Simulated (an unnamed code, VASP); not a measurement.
Al: VASP beside the unnamed code

File INCAR:

```
PREC = Accurate ; ENCUT = 500
EDIFF = 1E-7 ; ISMEAR = 0
SIGMA = 0.1 ; LREAL = F
LASPH = T ; NELM = 120
ALGO = Normal ; ISIF = 3
LWAVE = F ; LCHARG = F
GGA = PE ; IBRION = 2
NSW = 100 ; EDIFFG = -0.01
GGA_COMPAT = F ; NELMIN = 4
```

The input KPOINTS:

```
regular mesh
0
Gamma
  24 24 22
```

File POSCAR:

```
Al
1.0
    1.3575034870     -2.5122464406      0.0000000000
    1.3575034870      2.5122464406      0.0000000000
   -1.1977976269      0.0000000000      2.5262077346
Al
1
Direct
    0.5000000000      0.5000000000      0.0000000000
```

Input for the unnamed code:

```yaml
crystal:
  lattice:
    - [1.357503487, -2.5122464406, 0.0]
    - [1.357503487, 2.5122464406, 0.0]
    - [-1.1977976269, 0.0, 2.5262077346]
  atoms:
    - { symbol: Al, position: [0.5, 0.5, 0.0] }
basis:
  ecutwfc: 420
kpoints:
  mp_grid: { grid: [24, 24, 22] }
hamiltonian:
  xc: pbe
scf:
  occupations: { method: gaussian, width: 0.1 }
output:
  forces: true
  stress: true
  eigenvalues: true
relax:
  adjacent_minimum: "off"
  f_tol: 0.01
  max_steps: 80
  cell: { stress_tol: 0.05 }
```

Alike in both runs: task relaxation of cell and atoms; functional PBE; k mesh 24 × 24 × 22; occupations gaussian, width 0.1 eV; no spin polarisation.

```csv
,VASP,unnamed code
version,VASP 6.6.1,unnamed code
potentials or method,"VASP PAW PBE potentials, release 64 (Al), cutoff 500 eV","scalar-relativistic, plane waves, PAW"
valence electrons in the cell,3,3
```

|  | VASP | unnamed code | unnamed code less VASP |
| --- | --- | --- | --- |
| gap on the k mesh at the Fermi level, each at its own relaxed structure (eV) | none | none | - |
| relaxed volume (Å³/atom) | 17.00 | 17.01 | +0.013 |
| relaxed length of the cell vector where the two differ most in proportion (Å) | 2.831 | 2.833 | +0.0018 |

A gap of «none» marks a metal or a gap that the smearing closes.

Run times:

|  | VASP | unnamed code |
| --- | --- | --- |
| wall time | not given | 191 s |
| run on | 1 core | 1 thread |
| processor | Intel Xeon 6975P-C (Granite Rapids) | Arm Neoverse V2 |
| launch command | `mpirun -np 1 vasp_std > vasp.out` | `dft run input.yaml --threads 1 --pin off --max-ram 2560MiB --backend cpu --events-out ev --progress --plain --runs-dir out` |

Each run was timed once on a shared host, so it is rough. The unnamed code's time covers its whole relaxation, of 9 steps. The unnamed code was a development build.
